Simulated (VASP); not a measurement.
# AlP (F-43m) in VASP: a series of runs, part 2 of 2

VASP 6.6.1. The steps go on from the part before.

### 3 Single point, HSE06

Contents of POSCAR:

```
AlP
1.0
    0.0000000000      2.7392572093      2.7392572093
    2.7392572093      0.0000000000      2.7392572093
    2.7392572093      2.7392572093      0.0000000000
Al P
1 1
Direct
    0.0000000000      0.0000000000      0.0000000000
    0.2500000000      0.2500000000      0.2500000000
```

Contents of INCAR.step1:

```
PREC = Accurate
ENCUT = 400
EDIFF = 1E-5
ISMEAR = 0
SIGMA = 0.01
LREAL = False
LASPH = True
NELM = 120
ALGO = Normal
ISIF = 2
LWAVE = True
NBANDS = 11
GGA = PE
GGA_COMPAT = False
```

Contents of INCAR.step2:

```
PREC = Accurate
ENCUT = 400
EDIFF = 1E-6
ISMEAR = 0
SIGMA = 0.01
LREAL = False
LASPH = True
NELM = 120
ALGO = Normal
ISIF = 2
LWAVE = False
LCHARG = True
GGA = PE
LHFCALC = True
HFSCREEN = 0.2079
PRECFOCK = Normal
LELF = True
LVHAR = True
NBANDS = 11
ISTART = 1
GGA_COMPAT = False
```

Contents of KPOINTS:

```
regular mesh
0
Gamma
  4 4 4
```

Potentials or basis: VASP PAW PBE potentials, release 64 (Al, P).

On the command line:

```sh
> cat potpaw_PBE.64/Al/POTCAR potpaw_PBE.64/P/POTCAR > POTCAR
> cp INCAR.step1 INCAR
> mpirun -np 1 vasp_std > vasp.out
> cp INCAR.step2 INCAR
> mpirun -np 1 vasp_std > vasp.out
```

OUTCAR:

```text
PREC = Accurate
   ENCUT = 400
   EDIFF = 1E-6
   ISMEAR = 0
   LREAL = False
   LASPH = True
   NELM = 120
   ISIF = 2
   GGA = PE
   LHFCALC = True
   HFSCREEN = 0.2079
   PRECFOCK = Normal
   ISTART = 1

 ion  position               nearest neighbor table
   1  0.000  0.000  0.000-   2 2.37   2 2.37   2 2.37   2 2.37
   2  0.250  0.250  0.250-   1 2.37   1 2.37   1 2.37   1 2.37

  LATTYP: Found a face centered cubic cell.
 ALAT       =     5.4785144186

  Lattice vectors:

 A1 = (   0.0000000000,   2.7392572093,   2.7392572093)
 A2 = (   2.7392572093,   0.0000000000,   2.7392572093)
 A3 = (   2.7392572093,   2.7392572093,   0.0000000000)

Analysis of symmetry for initial positions (statically):
=====================================================================
 Subroutine PRICEL returns:
 Original cell was already a primitive cell.

 Routine SETGRP: Setting up the symmetry group for a
 face centered cubic supercell.

 Subroutine GETGRP returns: Found 24 space group operations
 (whereof 24 operations were pure point group operations)
 out of a pool of 48 trial point group operations.

The static configuration has the point symmetry T_d .

Analysis of symmetry for dynamics (positions and initial velocities):
=====================================================================
 Subroutine PRICEL returns:
 Original cell was already a primitive cell.

 Routine SETGRP: Setting up the symmetry group for a
 face centered cubic supercell.

 Subroutine GETGRP returns: Found 24 space group operations
 (whereof 24 operations were pure point group operations)
 out of a pool of 48 trial point group operations.

The dynamic configuration has the point symmetry T_d .

 Subroutine INISYM returns: Found 24 space group operations
 (whereof 24 operations are pure point group operations),
 and found     1 'primitive' translations

----------------------------------------------------------------------------------------

                                     Primitive cell

  volume of cell :      41.1082

  direct lattice vectors                    reciprocal lattice vectors
     0.000000000  2.739257209  2.739257209    -0.182531234  0.182531234  0.182531234
     2.739257209  0.000000000  2.739257209     0.182531234 -0.182531234  0.182531234
     2.739257209  2.739257209  0.000000000     0.182531234  0.182531234 -0.182531234

  length of vectors
     3.873894696  3.873894696  3.873894696     0.316153372  0.316153372  0.316153372

  position of ions in fractional coordinates (direct lattice)
     0.000000000  0.000000000  0.000000000
     0.250000000  0.250000000  0.250000000

  ion indices of the primitive-cell ions
   primitive index   ion index
                 1           1
                 2           2

----------------------------------------------------------------------------------------

 KPOINTS: regular mesh

Automatic generation of k-mesh.
 Grid dimensions read from file:
 generate k-points for:    4    4    4

 Generating k-lattice:

  Cartesian coordinates                     Fractional coordinates (reciprocal lattice)
    -0.045632809  0.045632809  0.045632809     0.250000000  0.000000000  0.000000000
[... 30 lines left out ...]
   NGX,Y,Z   is equivalent  to a cutoff of  12.02, 12.02, 12.02 a.u.
   NGXF,Y,Z  is equivalent  to a cutoff of  24.03, 24.03, 24.03 a.u.
 SYSTEM =  unknown system
   PREC   = accura    normal or accurate (medium, high low for compatibility)
   ISTART =      1    job   : 0-new  1-cont  2-samecut
   ICHARG =      0    charge: 1-file 2-atom 10-const
   ISPIN  =      1    spin polarized calculation?
   LNONCOLLINEAR =      F non collinear calculations
   LSORBIT =      F    spin-orbit coupling
   LASPH  =      T    aspherical Exc in radial PAW
   ENCUT  =  400.0 eV  29.40 Ry    5.42 a.u.   6.32  6.32  6.32*2*pi/ulx,y,z
   NELM   =    120;   NELMIN=  2; NELMDL=  0     # of ELM steps
   EDIFF  = 0.1E-05   stopping-criterion for ELM
   LREAL  =      F    real-space projection
   EDIFFG = 0.1E-04   stopping-criterion for IOM
   NSW    =      0    number of steps for IOM
   IBRION =     -1    ionic relax: 0-MD 1-quasi-New 2-CG
   NFREE  =      0    steps in history (QN), initial steepest desc. (CG)
   ISIF   =      2    stress and relaxation
   ISYM   =      3    0-nonsym 1-usesym 2-fastsym
   POTIM  = 0.5000    time-step for ionic-motion
   TEBEG  =    0.0;   TEEND  =   0.0 temperature during run
   PSTRESS=    0.0 pullay stress
   NELECT =       8.0000    total number of electrons
   NUPDOWN=      -1.0000    fix difference up-down
   EMIN   =  10.00;   EMAX   =-10.00  energy-range for DOS
   EFERMI =   0.00;   METHOD = LEGACY
   ISMEAR =     0;   SIGMA  =   0.01  broadening in eV -4-tet -1-fermi 0-gaus
   EFERMI_NEDOS =   21; number of points for ismear=-14 and -15
   IALGO  =     38    algorithm
   IMIX   =      1    mixing-type and parameters
     AMIX     =   0.40;   BMIX     =  1.00
     AMIX_MAG =   1.60;   BMIX_MAG =  1.00
  volume/ion in A,a.u.               =      20.55       138.71
  Fermi-wavevector in a.u.,A,eV,Ry     =   0.948700  1.792782 12.245662  0.900031
  Thomas-Fermi vector in A             =   2.076913
   LORBIT       =      0    0 simple, 1 ext, 2 COOP (PROOUT), +10 PAW based schemes
   GGA     = PE    functional components
   LHFCALC =     T    Hartree Fock is set to
   PRECFOCK=normal    Normal, Fast or Accurate (Low or Medium for compatibility)
   ENCUT4O =  -1.0   cutoff for four orbital integrals eV
   NKREDX  =     1    reduce k-point grid by
   NKREDY  =     1    reduce k-point grid by
   NKREDZ  =     1    reduce k-point grid by
   AEXX    =    0.2500 exact exchange contribution
   HFSCREEN=    0.2079 screening length (either q_TF or 0.3 A-1)
   HFSCREENC=   0.2079 screening length for correlation (either q_TF or 0.3 A-1)
   ENCUTFOCK=  -1.0 apply spherical cutoff to Coloumb kernel
   IVDW    =     0    specifies the selected vdW correction
   LEPSILON=     F    determine dielectric tensor
   LRPA    =     F    only Hartree local field effects (RPA)
 non-spin polarized calculation
 Gauss-broadening in eV      SIGMA  =   0.01
  energy-cutoff  :      400.00
  volume of cell :       41.11
 maximum number of plane-waves:       754
 NGX is ok and might be reduce to    28

 number of electron       8.0000001 magnetization

 Free energy of the ion-electron system (eV)
  ---------------------------------------------------
  ext. energy  EPLUGINS =         0.00000000
  ---------------------------------------------------
  free energy    TOTEN  =       -11.91993940 eV

  energy without entropy =      -11.91993940  energy(sigma->0) =      -11.91993940

 E-fermi :   4.1420     XC(G=0):  -7.6407

 val. band max:        4.0265270851   @ k =   0.0000   0.0000   0.0000
 cond. band min:       6.3218442901   @ k =   0.5000   0.5000   0.0000
 fundamental gap:      2.2953172050
 Fermi energy:         4.1419634153

 k-point     1 :       0.0000    0.0000    0.0000
  band No.  band energies     occupation
      1      -8.6681      2.00000
      2       4.0265      2.00000
      3       4.0265      2.00000
      4       4.0265      2.00000
      5       8.1883      0.00000
      6       9.5031      0.00000
      7       9.5031      0.00000
      8       9.5031      0.00000
      9      14.0304      0.00000
     10      14.0304      0.00000
     11      15.3260      0.00000
[... 85 lines left out ...]
 k-point     8 :      -0.2500    0.5000    0.2500
  band No.  band energies     occupation
      1      -6.0441      2.00000
      2      -1.3692      2.00000
      3       0.6100      2.00000
      4       1.0201      2.00000
      5       9.1894      0.00000
      6      11.0142      0.00000
      7      11.1111      0.00000
      8      11.4329      0.00000
      9      16.6270      0.00000
     10      17.3744      0.00000
     11      18.6569      0.00000

------------------------ aborting loop because EDIFF is reached ----------------------------------------

  FORCE on cell =-STRESS in cart. coord.  units (eV):
  Direction    XX          YY          ZZ          XY          YZ          ZX
  --------------------------------------------------------------------------------------
  -------------------------------------------------------------------------------------
  Total       -0.0038902     -0.0038902     -0.0038902     -0.0000000      0.0000000     -0.0000000
  in kB       -0.1516210     -0.1516210     -0.1516210     -0.0000000      0.0000000     -0.0000000
  external PRESSURE =      -0.1516210 kB  Pullay stress =       0.0000000 kB

 VOLUME and BASIS-vectors are now :
 -----------------------------------------------------------------------------
  energy-cutoff  :      400.00
  volume of cell :       41.11
      direct lattice vectors                 reciprocal lattice vectors
     0.000000000  2.739257209  2.739257209    -0.182531234  0.182531234  0.182531234
     2.739257209  0.000000000  2.739257209     0.182531234 -0.182531234  0.182531234
     2.739257209  2.739257209  0.000000000     0.182531234  0.182531234 -0.182531234

 POSITION                                       TOTAL-FORCE (eV/Angst)
 -----------------------------------------------------------------------------------
      0.00000      0.00000      0.00000         0.000000      0.000000      0.000000
      1.36963      1.36963      1.36963        -0.000000     -0.000000     -0.000000
 -----------------------------------------------------------------------------------
    total drift:                                0.000049      0.000004      0.000026

  FREE ENERGIE OF THE ION-ELECTRON SYSTEM (eV)
  ---------------------------------------------------
  free  energy   TOTEN  =       -11.9199393997 eV

  energy  without entropy=      -11.9199393997  energy(sigma->0) =      -11.91993940
```

It took 72 s on 1 thread of Intel Xeon Platinum 8259CL at 2.50GHz (Skylake/Cascade Lake), shared host; peak memory 0.25 GiB.

What came out:

- Free energy: -11.9199 eV
- Pressure: 0.0 GPa
- Band gap on the k mesh: 2.30 eV (least direct gap 4.16 eV)

Caveat: the k points lie up to 0.50 Å⁻¹ apart; the PAW data sets were made with another functional, which shifts forces and pressure a little.

### 4 Single point, PBE-based screened hybrid with 35 % exact exchange

POSCAR is that of step 3.

Contents of INCAR.step1:

```
SYSTEM = AlP
PREC = Accurate
ENCUT = 400
EDIFF = 1E-5
ISMEAR = 0
SIGMA = 0.01
LREAL = .False.
LASPH = .True.
NELM = 120
ALGO = Normal
ISIF = 2
LWAVE = .True.
LCHARG = .False.
GGA = PE
NBANDS = 11
GGA_COMPAT = .False.
```

Contents of INCAR.step2:

```
SYSTEM = AlP
PREC = Accurate
ENCUT = 400
EDIFF = 1E-6
ISMEAR = 0
SIGMA = 0.01
LREAL = .False.
LASPH = .True.
NELM = 120
ALGO = Normal
ISIF = 2
LWAVE = .False.
LCHARG = .False.
GGA = PE
LHFCALC = .True.
AEXX = 0.35
HFSCREEN = 0.1
PRECFOCK = Normal
ISTART = 1
NBANDS = 11
GGA_COMPAT = .False.
```

Contents of KPOINTS:

```
regular mesh
0
Gamma
  4 4 4
  0 0 0
```

On the command line:

```sh
> cat potpaw_PBE.64/Al/POTCAR potpaw_PBE.64/P/POTCAR > POTCAR
> cp INCAR.step1 INCAR
> mpirun -np 1 vasp_std > vasp.out
> cp INCAR.step2 INCAR
> mpirun -np 1 vasp_std > vasp.out
```

It took 74 s on 1 thread of Intel Xeon Platinum 8259CL at 2.50GHz (Skylake/Cascade Lake), shared host; peak memory 0.25 GiB.

It converged, with:

```yaml
Free_energy: -13.2739 eV
Pressure: -1.0 GPa
Band_gap_on_the_k_mesh: 3.06 eV (least direct gap 5.03 eV)
```

Levels at points of the mesh, in eV from the valence-band top:
| k point | band 1 | band 2 | band 3 | band 4 | band 5 | band 6 | band 7 | band 8 | band 9 |
| --- | --- | --- | --- | --- | --- | --- | --- | --- | --- |
| (0.00, 0.00, 0.00) | -13.25 | 0.00 | 0.00 | 0.00 | 5.03 | 6.37 | 6.37 | 6.37 | 11.01 |
| (0.50, 0.00, 0.00) | -11.33 | -6.33 | -0.87 | -0.87 | 4.47 | 6.64 | 6.64 | 10.19 | 13.94 |
| (0.50, 0.50, 0.00) | -10.57 | -6.09 | -2.40 | -2.40 | 3.06 | 4.05 | 13.49 | 13.49 | 14.46 |

Caveat: the k points lie up to 0.50 Å⁻¹ apart; the PAW data sets were made with another functional, which shifts forces and pressure a little. A k mesh can miss the band edges.

### 5 Single point, PBE-based screened hybrid with 10 % exact exchange

POSCAR is that of step 4.

Contents of INCAR.step1:

```
SYSTEM = AlP
ALGO     = Normal         ! electronic algorithm
EDIFF    = 1E-5           ! SCF threshold, eV
ENCUT    = 400            ! plane-wave cutoff, eV
GGA      = PE             ! functional
GGA_COMPAT= .FALSE.      
ISIF     = 2              ! what is computed and relaxed
ISMEAR   = 0              ! smearing method
LASPH    = .TRUE.         ! aspherical terms in the spheres
LCHARG   = .FALSE.        ! write CHGCAR
LREAL    = .FALSE.        ! projectors in reciprocal space
LWAVE    = .TRUE.         ! write WAVECAR
NBANDS   = 11             ! bands
NELM     = 120            ! most SCF steps
PREC     = Accurate       ! precision mode
SIGMA    = 0.01           ! smearing width, eV
```

Contents of INCAR.step2:

```
SYSTEM = AlP
AEXX     = 0.1            ! exact-exchange fraction
ALGO     = Normal         ! electronic algorithm
EDIFF    = 1E-6           ! SCF threshold, eV
ENCUT    = 400            ! plane-wave cutoff, eV
GGA      = PE             ! functional
GGA_COMPAT= .FALSE.      
HFSCREEN = 0.3            ! screening, 1/A
ISIF     = 2              ! what is computed and relaxed
ISMEAR   = 0              ! smearing method
ISTART   = 1            
LASPH    = .TRUE.         ! aspherical terms in the spheres
LCHARG   = .FALSE.        ! write CHGCAR
LHFCALC  = .TRUE.         ! exact exchange
LREAL    = .FALSE.        ! projectors in reciprocal space
LWAVE    = .FALSE.        ! write WAVECAR
NBANDS   = 11             ! bands
NELM     = 120            ! most SCF steps
PREC     = Accurate       ! precision mode
PRECFOCK = Normal       
SIGMA    = 0.01           ! smearing width, eV
```

Contents of KPOINTS:

```
k-points
0
G
  4 4 4
  0 0 0
```

On the command line:

```sh
> cat potpaw_PBE.64/Al/POTCAR potpaw_PBE.64/P/POTCAR > POTCAR
> cp INCAR.step1 INCAR
> mpirun -np 1 vasp_std > vasp.out
> cp INCAR.step2 INCAR
> mpirun -np 1 vasp_std > vasp.out
```

It took 56 s on 1 thread of Intel Xeon Platinum 8259CL at 2.50GHz (Skylake/Cascade Lake), shared host; peak memory 0.25 GiB.

The run converged. Its results:

* Free energy: -10.7952 eV
* Pressure: 1.1 GPa
* Band gap on the k mesh: 1.79 eV (least direct gap 3.51 eV)

Levels at points of the mesh, in eV from the valence-band top:
```
           k point  band 1  band 2  band 3  band 4  band 5  band 6  band 7  band 8  band 9
(0.00, 0.00, 0.00)  -11.91    0.00    0.00    0.00    3.51    4.82    4.82    4.82    9.19
(0.50, 0.00, 0.00)  -10.18   -5.69   -0.79   -0.79    3.02    5.09    5.09    8.56   11.93
(0.50, 0.50, 0.00)   -9.50   -5.47   -2.16   -2.16    1.79    2.69   11.43   11.43   12.42
```

Caveat: the k points lie up to 0.50 Å⁻¹ apart; the PAW data sets were made with another functional, which shifts forces and pressure a little. A k mesh can miss the band edges.

### 6 Overview

```tsv
level	k mesh	cutoff (eV)	smearing	grid for exact exchange (PRECFOCK)	share of exact exchange	screening parameter	gap on the mesh (eV)	pressure (GPa)
r2SCAN	6 × 6 × 6	550	methfessel-paxton 0.5 eV	-	-	-	1.93	-0.3
HSE06	4 × 4 × 4	400	gaussian 0.01 eV	Normal	0.25	0.2079 1/Å	2.30	0.0
PBE-based screened hybrid with 35 % exact exchange	4 × 4 × 4	400	gaussian 0.01 eV	Normal	0.35	0.1 1/Å	3.06	-1.0
PBE-based screened hybrid with 10 % exact exchange	4 × 4 × 4	400	gaussian 0.01 eV	Normal	0.1	0.3 1/Å	1.79	1.1
```

Alike in all rows: task single point; potentials or basis VASP PAW PBE potentials, release 64 (Al, P); no spin polarisation; cell as given.

Caveats: some runs use coarse meshes; the PAW data sets were made with another functional, which shifts forces and pressure a little.

Total energies depend on the potentials used, so only differences within one code and one set of settings carry meaning.
